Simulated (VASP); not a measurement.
Write the native input for VASP 6.6.1 that does the following.

```
Task                   : single point
Functional             : r2SCAN
Potentials or basis    : VASP PAW PBE potentials, release 64 (S)
Cutoff                 : 520 eV
k mesh                 : 4 × 4 × 4
Occupations            : gaussian, width 0.05 eV
Spin                   : no spin polarisation
Dipole correction      : no
Further INCAR settings : LREAL = Auto; ALGO = Normal; EDIFF = 1e-06; NBANDS = 118
```

S:

```xyz
32
Lattice="0.0000 6.6627 12.3323 5.3739 0.0000 12.3323 5.3739 6.6627 0.0000" Properties=species:S:1:pos:R:3 pbc="T T T"
S     2.9109    2.3295    4.2798
S     2.9109    4.3332    8.0525
S     2.4630    2.3295    8.0525
S     2.4630    4.3332    4.2798
S    10.5239    7.6645   14.2186
S    10.5239   12.3235   22.7782
S     5.5978    7.6645   22.7782
S     5.5978   12.3235   14.2186
S     4.4707    4.6802    9.3469
S     4.4707    8.6451   15.3176
S     6.2771    4.6802   15.3176
S     6.2771    8.6451    9.3469
S     8.9640   11.9764   21.4838
S     8.9640    8.0116   15.5130
S     7.1577   11.9764   15.5130
S     7.1577    8.0116   21.4838
S     3.7078    5.3229   11.1442
S     3.7078    8.0024   13.5203
S     7.0400    5.3229   13.5203
S     7.0400    8.0024   11.1442
S     9.7270   11.3338   19.6865
S     9.7270    8.6542   17.3103
S     6.3947   11.3338   17.3103
S     6.3947    8.6542   19.6865
S     3.6317    3.7363   12.4487
S     3.6317    9.5890   12.2159
S     7.1161    3.7363   12.2159
S     7.1161    9.5890   12.4487
S     4.4292    6.2577   18.3820
S     4.4292    7.0676    6.2825
S     6.3186    6.2577    6.2825
S     6.3186    7.0676   18.3820
```

The input as run:

POSCAR

```
S
1.0
    0.0000000000      6.6626548249     12.3322690011
    5.3738960001      0.0000000000     12.3322690011
    5.3738960001      6.6626548249      0.0000000000
S
32
Direct
    0.0775042875      0.2695360090      0.2721293917
    0.3808303117      0.2721293917      0.2695360090
    0.2721293917      0.3808303117      0.0775042875
    0.2695360090      0.0775042875      0.3808303117
    0.1724957125      0.9804639910      0.9778706083
    0.8691696883      0.9778706083      0.9804639910
    0.9778706083      0.8691696883      0.1724957125
    0.9804639910      0.1724957125      0.8691696883
    0.3142251049      0.4436977571      0.3882349931
    0.8538421448      0.3882349931      0.4436977571
    0.3882349931      0.8538421448      0.3142251049
    0.4436977571      0.3142251049      0.8538421448
    0.9357748951      0.8063022429      0.8617650069
    0.3961578552      0.8617650069      0.8063022429
    0.8617650069      0.3961578552      0.9357748951
    0.8063022429      0.9357748951      0.3961578552
    0.5063079251      0.3973533757      0.2926047640
    0.8037339353      0.2926047640      0.3973533757
    0.2926047640      0.8037339353      0.5063079251
    0.3973533757      0.5063079251      0.8037339353
    0.7436920749      0.8526466243      0.9573952360
    0.4462660647      0.9573952360      0.8526466243
    0.9573952360      0.4462660647      0.7436920749
    0.8526466243      0.7436920749      0.4462660647
    0.4472093307      0.5622292983      0.1135705389
    0.8769908320      0.1135705389      0.5622292983
    0.1135705389      0.8769908320      0.4472093307
    0.5622292983      0.4472093307      0.8769908320
    0.8027906693      0.6877707017      0.1364294611
    0.3730091680      0.1364294611      0.6877707017
    0.1364294611      0.3730091680      0.8027906693
    0.6877707017      0.8027906693      0.3730091680
```

INCAR.step1

```
SYSTEM = S
ALGO = Normal
EDIFF = 1E-4
ENCUT = 520
GGA = PE
ISMEAR = 0
LASPH = .TRUE.
LCHARG = .FALSE.
LREAL = Auto
LUSENCCL = .FALSE.
LWAVE = .TRUE.
NBANDS = 118
NELM = 60
PREC = Accurate
SIGMA = 0.05
```

INCAR.step2

```
SYSTEM = S
ALGO = Normal
EDIFF = 1E-6
ENCUT = 520
ISIF = 2
ISMEAR = 0
ISTART = 1
LASPH = .TRUE.
LCHARG = .FALSE.
LMIXTAU = .TRUE.
LREAL = Auto
LUSENCCL = .FALSE.
LWAVE = .FALSE.
METAGGA = R2SCAN
NBANDS = 118
NELM = 60
PREC = Accurate
SIGMA = 0.05
```

KPOINTS

```
k-points
0
G
  4 4 4
  0 0 0
```

Potentials or basis: VASP PAW PBE potentials, release 64 (S).

Command:

```bash
$ cat potpaw_PBE.64/S/POTCAR > POTCAR
$ cp INCAR.step1 INCAR
$ mpirun -np 1 vasp_std > vasp.out
$ cp INCAR.step2 INCAR
$ mpirun -np 1 vasp_std > vasp.out
```

Results of the run:

```json
{
  "Pressure": "-0.4 GPa",
  "Largest force": "0.104 eV/Å",
  "Band gap on the k mesh": "2.52 eV (least direct gap 2.66 eV)"
}
```

Caveat: the PAW data sets were made with another functional, which shifts forces and pressure a little.

Wall time 12 min on 1 × NVIDIA H100 80GB with 1 thread of Intel(R) Xeon(R) Platinum 8481C CPU @ 2.70GHz (Sapphire Rapids) (shared host), peak memory 2.6 GiB.
